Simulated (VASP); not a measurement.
The system is InGaSe.

```
In Ga Se
1.0
     3.68280    0.00000    0.00000
    -1.84140    3.18940    0.00000
     0.00000    0.00000    7.45874
In Ga Se
1 1 1
Direct
  0.33333 0.66667 0.04516
  0.00000 0.00000 0.21733
  0.00000 0.00000 0.84028
```

The cell was generated, and may not be a known phase.

- Program: VASP 6.6.1
- Task: relaxation of cell and atoms
- Functional: PBE
- Potentials or basis: VASP PAW PBE potentials, release 64 (In_d, Ga_d, Se)
- Cutoff: 500 eV
- k mesh: 4 × 4 × 2
- Occupations: gaussian, width 0.15 eV
- Spin: no spin polarisation

At the start: pressure 15.9 GPa; volume 29.20 Å³/atom.

Problem. How do energy, volume and symmetry change on relaxing?

Solution. Over 10 steps the energy falls by 538.6 meV/atom and the volume is 40.01 Å³/atom (+37.0 %); space group P3m1 (No. 156, to 0.1 Å) before and after.

Step by step:
```csv
step,energy change (eV),largest force (eV/Å),pressure (GPa),volume (Å³)
1,0.0000,3.0552,15.86,87.61
2,-1.2828,1.6173,-2.61,129.45
3,-1.3889,1.4488,-0.46,116.63
4,-1.5412,0.7638,0.07,116.72
5,-1.5940,0.3094,0.73,116.71
6,-1.5959,0.3214,0.89,116.69
7,-1.6120,0.1004,-0.09,121.00
8,-1.6120,0.0979,-0.10,121.05
9,-1.6135,0.0816,-0.07,120.76
10,-1.6157,0.0521,-0.02,120.04
```

Final structure:
```cif
data_structure
_symmetry_space_group_name_H-M 'P 1'
_symmetry_Int_Tables_number 1
_cell_length_a 4.2454
_cell_length_b 4.2454
_cell_length_c 7.6902
_cell_angle_alpha 90.000
_cell_angle_beta 90.000
_cell_angle_gamma 120.000
_cell_volume 120.04
loop_
_atom_site_label
_atom_site_type_symbol
_atom_site_fract_x
_atom_site_fract_y
_atom_site_fract_z
_atom_site_occupancy
In1 In 0.33333 0.66667 0.01366 1
Ga1 Ga 0.00000 0.00000 0.24298 1
Se1 Se 0.00000 0.00000 0.84613 1
```

Caveat: the k points lie up to 0.43 Å⁻¹ apart in the final cell; the volume moved by over 15 % at a fixed basis, so the end points are rough; the relaxation stopped at a loose force limit of 0.08 eV/Å, so its end isn't a converged minimum.

Cost: the PBE cell relaxation behind this (3 atoms in its input) took 2.3 min (wall time) on one MPI rank of Intel Xeon 8481C. Launch command: `mpirun -np 1 vasp_std > vasp.out`. The host was shared, so the time is rough.
